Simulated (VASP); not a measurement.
The system is ZrO2.

```
Zr O
1.0
     5.18927    0.00000   -0.01174
     0.00000    5.24172    0.00000
    -0.89183    0.00000    5.30464
Zr O
4 8
Direct
  0.72429 0.95615 0.78985
  0.72429 0.54385 0.28985
  0.27571 0.45615 0.71015
  0.27571 0.04385 0.21015
  0.06488 0.17384 0.85018
  0.06488 0.32616 0.35018
  0.54892 0.25674 0.02471
  0.45108 0.75674 0.47529
  0.54892 0.24326 0.52471
  0.45108 0.74326 0.97529
  0.93512 0.67384 0.64982
  0.93512 0.82616 0.14982
```

Base run:

* Program: VASP 6.6.1
* Functional: PBE
* Potentials or basis: VASP PAW PBE potentials, release 64 (Zr_sv, O)
* Cutoff: 600 eV
* k mesh: 4 × 4 × 4, shifted
* Occupations: fermi-dirac, width 0.01 eV
* Spin: no spin polarisation

Its results: band gap on the k mesh 3.81 eV (least direct gap 3.83 eV); pressure 0.1 GPa; largest force 0.024 eV/Å.

The run is repeated on the same cell with these changes: k mesh from 4 × 4 × 4, shifted to 2 × 2 × 2, through Γ; occupations from fermi-dirac, width 0.01 eV to gaussian, width 0.01 eV. What comes out?

Band gap on the k mesh 3.64 eV (least direct gap 3.71 eV); pressure 0.2 GPa; largest force 0.013 eV/Å.

Caveats: some runs use coarse meshes; a shifted mesh leaves out Γ, where band edges can lie (at least some runs).

A k mesh can miss the band edges.

Run times: of two timed runs behind this (PBE single point; inputs of 12 atoms), the shorter took 2.5 min of wall time and the longer 6.1 min, on one MPI rank of virtual AMD Turin. Launch command: `mpirun -np 1 vasp_std > vasp.out`. The hosts were shared with other jobs, which can slow a run.
